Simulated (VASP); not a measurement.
# MgSe (sol) (F-43m) in VASP: further runs

The runs below take MgSe (sol) through single point, with PBEsol.

Program: VASP 6.6.1. These are calculated values, not measurements. Logs are shortened: lines on timing, memory, paths and dates and some standing lists are left out, and cuts for length are marked.

## 1. The cell of the first run

The structure is cubic, space group F-43m (No. 216). Conventional cell: a = 5.910 Å, b = 5.910 Å, c = 5.910 Å, α = 90.00°, β = 90.00°, γ = 90.00°. Within 3.4 Å of Mg (site symmetry -43m) lie 4 Se at 2.56 Å. Within 3.4 Å of Se (site symmetry -43m) lie 4 Mg at 2.56 Å.

## 2. Single point, PBEsol

File INCAR:

```
PREC = Accurate ; ENCUT = 600
EDIFF = 1E-6 ; ISMEAR = 0
SIGMA = 0.1 ; LREAL = F
LASPH = T ; NELM = 120
ALGO = Normal ; ISIF = 2
LWAVE = F ; LCHARG = F
GGA = PS ; NBANDS = 11
GGA_COMPAT = F
```

File KPOINTS:

```
Automatic mesh
0
Gamma
  6 6 6
```

File POSCAR:

```
MgSe
1.0
    0.0000000000      2.9550000000      2.9550000000
    2.9550000000      0.0000000000      2.9550000000
    2.9550000000      2.9550000000      0.0000000000
Mg Se
1 1
Direct
    0.0000000000      0.0000000000      0.0000000000
    0.2500000000      0.2500000000      0.2500000000
```

Potentials or basis: VASP PAW PBE potentials, release 64 (Mg, Se).

Launch:

```sh
> cat potpaw_PBE.64/Mg/POTCAR potpaw_PBE.64/Se/POTCAR > POTCAR
> mpirun -np 1 vasp_std > vasp.out
```

OUTCAR:

```text
PREC = Accurate
   ENCUT = 600
   EDIFF = 1E-6
   ISMEAR = 0
   LREAL = F
   LASPH = T
   NELM = 120
   ISIF = 2
   GGA = PS

 ion  position               nearest neighbor table
   1  0.000  0.000  0.000-   2 2.56   2 2.56   2 2.56   2 2.56
   2  0.250  0.250  0.250-   1 2.56   1 2.56   1 2.56   1 2.56

  LATTYP: Found a face centered cubic cell.
 ALAT       =     5.9100000000

  Lattice vectors:

 A1 = (   0.0000000000,   2.9550000000,   2.9550000000)
 A2 = (   2.9550000000,   0.0000000000,   2.9550000000)
 A3 = (   2.9550000000,   2.9550000000,   0.0000000000)

Analysis of symmetry for initial positions (statically):
=====================================================================
 Subroutine PRICEL returns:
 Original cell was already a primitive cell.

 Routine SETGRP: Setting up the symmetry group for a
 face centered cubic supercell.

 Subroutine GETGRP returns: Found 24 space group operations
 (whereof 24 operations were pure point group operations)
 out of a pool of 48 trial point group operations.

The static configuration has the point symmetry T_d .

Analysis of symmetry for dynamics (positions and initial velocities):
=====================================================================
 Subroutine PRICEL returns:
 Original cell was already a primitive cell.

 Routine SETGRP: Setting up the symmetry group for a
 face centered cubic supercell.

 Subroutine GETGRP returns: Found 24 space group operations
 (whereof 24 operations were pure point group operations)
 out of a pool of 48 trial point group operations.

The dynamic configuration has the point symmetry T_d .

 Subroutine INISYM returns: Found 24 space group operations
 (whereof 24 operations are pure point group operations),
 and found     1 'primitive' translations

----------------------------------------------------------------------------------------

                                     Primitive cell

  volume of cell :      51.6063

  direct lattice vectors                    reciprocal lattice vectors
     0.000000000  2.955000000  2.955000000    -0.169204738  0.169204738  0.169204738
     2.955000000  0.000000000  2.955000000     0.169204738 -0.169204738  0.169204738
     2.955000000  2.955000000  0.000000000     0.169204738  0.169204738 -0.169204738

  length of vectors
     4.179001077  4.179001077  4.179001077     0.293071203  0.293071203  0.293071203

  position of ions in fractional coordinates (direct lattice)
     0.000000000  0.000000000  0.000000000
     0.250000000  0.250000000  0.250000000

  ion indices of the primitive-cell ions
   primitive index   ion index
                 1           1
                 2           2

----------------------------------------------------------------------------------------

 KPOINTS: Automatic mesh

Automatic generation of k-mesh.
 Grid dimensions read from file:
 generate k-points for:    6    6    6

 Generating k-lattice:

  Cartesian coordinates                     Fractional coordinates (reciprocal lattice)
    -0.028200790  0.028200790  0.028200790     0.166666667  0.000000000  0.000000000
     0.028200790 -0.028200790  0.028200790     0.000000000  0.166666667  0.000000000
     0.028200790  0.028200790 -0.028200790     0.000000000  0.000000000  0.166666667

  Length of vectors
     0.048845200  0.048845200  0.048845200

  Shift w.r.t. Gamma in fractional coordinates (k-lattice)
     0.000000000  0.000000000  0.000000000

 Subroutine IBZKPT returns following result:
 ===========================================

 Found     16 irreducible k-points:

 Following reciprocal coordinates:
            Coordinates               Weight
  0.000000  0.000000  0.000000      1.000000
  0.166667  0.000000  0.000000      8.000000
  0.333333  0.000000  0.000000      8.000000
  0.500000  0.000000  0.000000      4.000000
  0.166667  0.166667  0.000000      6.000000
  0.333333  0.166667  0.000000     24.000000
[... 8 lines left out ...]
 -0.333333  0.333333  0.166667     24.000000
 -0.333333  0.500000  0.166667     12.000000
   k-points           NKPTS =     16   k-points in BZ     NKDIM =     16   number of bands    NBANDS=     11
   number of dos      NEDOS =    301   number of ions     NIONS =      2
   total plane-waves  NPLWV =  46656
   dimension x,y,z NGX =    36 NGY =   36 NGZ =   36
   dimension x,y,z NGXF=    72 NGYF=   72 NGZF=   72
   ions per type =               1   1
   NGX,Y,Z   is equivalent  to a cutoff of  14.32, 14.32, 14.32 a.u.
   NGXF,Y,Z  is equivalent  to a cutoff of  28.64, 28.64, 28.64 a.u.
 SYSTEM =  unknown system
   PREC   = accura    normal or accurate (medium, high low for compatibility)
   ISTART =      0    job   : 0-new  1-cont  2-samecut
   ICHARG =      2    charge: 1-file 2-atom 10-const
   ISPIN  =      1    spin polarized calculation?
   LNONCOLLINEAR =      F non collinear calculations
   LSORBIT =      F    spin-orbit coupling
   LASPH  =      T    aspherical Exc in radial PAW
   ENCUT  =  600.0 eV  44.10 Ry    6.64 a.u.   8.35  8.35  8.35*2*pi/ulx,y,z
   NELM   =    120;   NELMIN=  2; NELMDL= -5     # of ELM steps
   EDIFF  = 0.1E-05   stopping-criterion for ELM
   LREAL  =      F    real-space projection
   EDIFFG = 0.1E-04   stopping-criterion for IOM
   NSW    =      0    number of steps for IOM
   IBRION =     -1    ionic relax: 0-MD 1-quasi-New 2-CG
   NFREE  =      0    steps in history (QN), initial steepest desc. (CG)
   ISIF   =      2    stress and relaxation
   ISYM   =      2    0-nonsym 1-usesym 2-fastsym
   POTIM  = 0.5000    time-step for ionic-motion
   TEBEG  =    0.0;   TEEND  =   0.0 temperature during run
   PSTRESS=    0.0 pullay stress
   NELECT =       8.0000    total number of electrons
   NUPDOWN=      -1.0000    fix difference up-down
   EMIN   =  10.00;   EMAX   =-10.00  energy-range for DOS
   EFERMI =   0.00;   METHOD = LEGACY
   ISMEAR =     0;   SIGMA  =   0.10  broadening in eV -4-tet -1-fermi 0-gaus
   EFERMI_NEDOS =   21; number of points for ismear=-14 and -15
   IALGO  =     38    algorithm
   IMIX   =      4    mixing-type and parameters
     AMIX     =   0.40;   BMIX     =  1.00
     AMIX_MAG =   1.60;   BMIX_MAG =  1.00
  volume/ion in A,a.u.               =      25.80       174.13
  Fermi-wavevector in a.u.,A,eV,Ry     =   0.879436  1.661892 10.522839  0.773407
  Thomas-Fermi vector in A             =   1.999659
   LORBIT       =      0    0 simple, 1 ext, 2 COOP (PROOUT), +10 PAW based schemes
   GGA     = PS    functional components
   LHFCALC =     F    Hartree Fock is set to
   AEXX    =    0.0000 exact exchange contribution
   IVDW    =     0    specifies the selected vdW correction
   LEPSILON=     F    determine dielectric tensor
   LRPA    =     F    only Hartree local field effects (RPA)
 non-spin polarized calculation
 Gauss-broadening in eV      SIGMA  =   0.10
  energy-cutoff  :      600.00
  volume of cell :       51.61
 maximum number of plane-waves:      1759
 NGX is ok and might be reduce to    36
   NGX = 17   NGY = 17   NGZ = 17

 number of electron       8.0000000 magnetization

 Free energy of the ion-electron system (eV)
  ---------------------------------------------------
  ext. energy  EPLUGINS =         0.00000000
  ---------------------------------------------------
  free energy    TOTEN  =        -8.00342573 eV

  energy without entropy =       -8.00342573  energy(sigma->0) =       -8.00342573

 E-fermi :   1.1525     XC(G=0):  -8.4245

 val. band max:        0.6915169443   @ k =   0.0000   0.0000   0.0000
 cond. band min:       3.2712921692   @ k =   0.0000   0.0000   0.0000
 fundamental gap:      2.5797752249
 Fermi energy:         1.1524549790

 k-point     1 :       0.0000    0.0000    0.0000
  band No.  band energies     occupation
      1     -10.9926      2.00000
      2       0.6915      2.00000
      3       0.6915      2.00000
      4       0.6915      2.00000
      5       3.2713      0.00000
      6       7.7942      0.00000
      7       7.7942      0.00000
      8       7.7942      0.00000
      9      10.9837      0.00000
     10      10.9837      0.00000
     11      12.3533      0.00000

 k-point     2 :       0.1667    0.0000    0.0000
  band No.  band energies     occupation
      1     -10.8608      2.00000
      2      -0.5335      2.00000
      3       0.5872      2.00000
      4       0.5872      2.00000
      5       4.3801      0.00000
      6       7.6036      0.00000
      7       8.0525      0.00000
      8       8.0525      0.00000
      9      10.2574      0.00000
     10      10.2574      0.00000
     11      11.9723      0.00000

 k-point     3 :       0.3333    0.0000    0.0000
  band No.  band energies     occupation
      1     -10.5693      2.00000
      2      -2.0214      2.00000
      3       0.4003      2.00000
      4       0.4003      2.00000
      5       4.9404      0.00000
      6       7.8376      0.00000
      7       7.8376      0.00000
      8       8.3465      0.00000
      9      11.1439      0.00000
     10      11.1439      0.00000
     11      11.3597      0.00000

 k-point     4 :       0.5000    0.0000    0.0000
  band No.  band energies     occupation
      1     -10.4060      2.00000
      2      -2.6201      2.00000
      3       0.3158      2.00000
      4       0.3158      2.00000
      5       4.8795      0.00000
      6       7.5722      0.00000
      7       7.5722      0.00000
      8       8.7720      0.00000
      9      12.2531      0.00000
     10      13.5294      0.00000
     11      13.5294      0.00000
[... 127 lines left out ...]
 k-point    14 :       0.5000    0.3333    0.1667
  band No.  band energies     occupation
      1     -10.3705      2.00000
      2      -1.9540      2.00000
      3      -0.7550      2.00000
      4      -0.0916      2.00000
      5       5.7919      0.00000
      6       6.9620      0.00000
      7       7.4536      0.00000
      8       9.8533      0.00000
      9      10.6413      0.00000
     10      13.0071      0.00000
     11      14.4609      0.00000

 k-point    15 :      -0.3333    0.3333    0.1667
  band No.  band energies     occupation
      1     -10.2598      2.00000
      2      -2.0575      2.00000
      3      -1.1222      2.00000
      4      -0.3096      2.00000
      5       5.9198      0.00000
      6       6.9195      0.00000
      7       8.5296      0.00000
      8       9.3147      0.00000
      9      10.7933      0.00000
     10      12.8093      0.00000
     11      14.4071      0.00000

 k-point    16 :      -0.3333    0.5000    0.1667
  band No.  band energies     occupation
      1     -10.2098      2.00000
      2      -2.0307      2.00000
      3      -1.0028      2.00000
      4      -0.6973      2.00000
      5       5.1331      0.00000
      6       6.8037      0.00000
      7       9.1330      0.00000
      8       9.5682      0.00000
      9      12.1767      0.00000
     10      13.6403      0.00000
     11      14.3007      0.00000

------------------------ aborting loop because EDIFF is reached ----------------------------------------

  FORCE on cell =-STRESS in cart. coord.  units (eV):
  Direction    XX          YY          ZZ          XY          YZ          ZX
  --------------------------------------------------------------------------------------
  -------------------------------------------------------------------------------------
  Total        0.2192401      0.2192401      0.2192401      0.0000000     -0.0000000      0.0000000
  in kB        6.8065677      6.8065677      6.8065677      0.0000000     -0.0000000      0.0000000
  external PRESSURE =       6.8065677 kB  Pullay stress =       0.0000000 kB

 VOLUME and BASIS-vectors are now :
 -----------------------------------------------------------------------------
  energy-cutoff  :      600.00
  volume of cell :       51.61
      direct lattice vectors                 reciprocal lattice vectors
     0.000000000  2.955000000  2.955000000    -0.169204738  0.169204738  0.169204738
     2.955000000  0.000000000  2.955000000     0.169204738 -0.169204738  0.169204738
     2.955000000  2.955000000  0.000000000     0.169204738  0.169204738 -0.169204738

 POSITION                                       TOTAL-FORCE (eV/Angst)
 -----------------------------------------------------------------------------------
      0.00000      0.00000      0.00000         0.000000     -0.000000      0.000000
      1.47750      1.47750      1.47750        -0.000000      0.000000     -0.000000
 -----------------------------------------------------------------------------------
    total drift:                                0.000000      0.000000      0.000000

  FREE ENERGIE OF THE ION-ELECTRON SYSTEM (eV)
  ---------------------------------------------------
  free  energy   TOTEN  =        -8.0034257256 eV

  energy  without entropy=       -8.0034257256  energy(sigma->0) =       -8.00342573
```

Wall time 26 s (1 thread of Intel Xeon 8259CL, shared host); peak memory 0.21 GiB.

Results:

```
Free energy            : -8.0034 eV
Pressure               : 0.7 GPa
Band gap on the k mesh : 2.58 eV, direct
```

Levels at points of the mesh, in eV from the valence-band top:
```tsv
k point	band 1	band 2	band 3	band 4	band 5	band 6	band 7	band 8	band 9
(0.00, 0.00, 0.00)	-11.68	0.00	0.00	0.00	2.58	7.10	7.10	7.10	10.29
(0.50, 0.00, 0.00)	-11.10	-3.31	-0.38	-0.38	4.19	6.88	6.88	8.08	11.56
(0.50, 0.50, 0.00)	-10.91	-3.02	-1.15	-1.15	3.27	4.83	10.76	11.30	11.30
```

Caveat: the PAW data sets were made with another functional, which shifts forces and pressure a little.

## 3. Single point, PBEsol

This run uses another cell than the first one, of 26.16 Å³/atom, 1.014 times its volume.

File INCAR:

```
SYSTEM = MgSe
  PREC = Accurate
  ENCUT = 600
  EDIFF = 1E-6
  ISMEAR = 0
  SIGMA = 0.02
  LREAL = .False.
  LASPH = .True.
  NELM = 120
  ALGO = Normal
  ISIF = 2
  LWAVE = .False.
  LCHARG = .False.
  GGA = PS
  NBANDS = 11
  GGA_COMPAT = .False.
```

File KPOINTS:

```
Automatic mesh
0
Gamma
  6 6 6
  0 0 0
```

File POSCAR:

```
MgSe
1.0
    0.0000000000      2.9685313219      2.9685313219
    2.9685313219      0.0000000000      2.9685313219
    2.9685313219      2.9685313219      0.0000000000
Mg Se
1 1
Direct
    0.0000000000      0.0000000000      0.0000000000
    0.2500000000      0.2500000000      0.2500000000
```

Potentials or basis: VASP PAW PBE potentials, release 64 (Mg, Se).

Launch:

```sh
> cat potpaw_PBE.64/Mg/POTCAR potpaw_PBE.64/Se/POTCAR > POTCAR
> mpirun -np 1 vasp_std > vasp.out
```

Run time: 33 s. Hardware: 1 thread of Intel Xeon 8259CL, shared host; peak memory 0.21 GiB.

Results (log left out):

```
Free energy            : -8.0049 eV
Pressure               : 0.0 GPa
Band gap on the k mesh : 2.52 eV, direct
```

Levels at points of the mesh, in eV from the valence-band top:
```tsv
k point	band 2	band 3	band 4	band 5	band 6	band 7
(0.00, 0.00, 0.00)	0.00	0.00	0.00	2.52	7.07	7.07
(0.50, 0.00, 0.00)	-3.26	-0.37	-0.37	4.14	6.86	6.86
(0.50, 0.50, 0.00)	-2.98	-1.13	-1.13	3.28	4.82	10.64
```

Caveat: the PAW data sets were made with another functional, which shifts forces and pressure a little.

## 4. Single point, PBEsol

This run uses another cell than the first one, of 26.16 Å³/atom, 1.014 times its volume.

File INCAR:

```
SYSTEM = MgSe
PREC = Accurate ; ENCUT = 600
EDIFF = 1E-6 ; ISMEAR = 0
SIGMA = 0.01 ; LREAL = .False.
LASPH = .True. ; NELM = 120
ALGO = Normal ; ISIF = 2
LWAVE = .False. ; LCHARG = .True.
GGA = PS ; LELF = .True.
LVHAR = .True. ; NBANDS = 11
GGA_COMPAT = .False.
```

KPOINTS is that of step 3.

POSCAR is that of step 3.

Launch:

```sh
> cat potpaw_PBE.64/Mg/POTCAR potpaw_PBE.64/Se/POTCAR > POTCAR
> mpirun -np 1 vasp_std > vasp.out
```

Run time: 22 s. Hardware: 1 thread of Intel Xeon 8259CL, shared host; peak memory 0.21 GiB.

It converged, with:

```yaml
Free_energy: -8.0049 eV
Pressure: 0.0 GPa
Band_gap_on_the_k_mesh: 2.52 eV, direct
```

Levels at points of the mesh, in eV from the valence-band top:
| k point | band 1 | band 2 | band 3 | band 4 | band 5 | band 6 | band 7 | band 8 |
| --- | --- | --- | --- | --- | --- | --- | --- | --- |
| (0.00, 0.00, 0.00) | -11.64 | 0.00 | 0.00 | 0.00 | 2.52 | 7.07 | 7.07 | 7.07 |
| (0.50, 0.00, 0.00) | -11.07 | -3.26 | -0.37 | -0.37 | 4.14 | 6.86 | 6.86 | 8.03 |
| (0.50, 0.50, 0.00) | -10.89 | -2.98 | -1.13 | -1.13 | 3.28 | 4.82 | 10.64 | 11.20 |

Caveat: the PAW data sets were made with another functional, which shifts forces and pressure a little. A hybrid or GW would open this gap; PBEsol tends to underestimate it.

## 5. The runs side by side

| cell | smearing | gap on the mesh (eV) | pressure (GPa) |
| --- | --- | --- | --- |
| a = 4.179 Å, angles 60.0°, 2 atoms | gaussian 0.1 eV | 2.58 | 0.7 |
| a = 4.198 Å, angles 60.0°, 2 atoms | gaussian 0.02 eV | 2.52 | 0.0 |
| a = 4.198 Å, angles 60.0°, 2 atoms | gaussian 0.01 eV | 2.52 | 0.0 |

Alike in all rows: task single point; level PBEsol; potentials or basis VASP PAW PBE potentials, release 64 (Mg, Se); no spin polarisation; k mesh 6 × 6 × 6; cutoff (eV) 600.

Caveats: the PAW data sets were made with another functional, which shifts forces and pressure a little.

Total energies depend on the potentials used, so only differences within one code and one set of settings carry meaning.
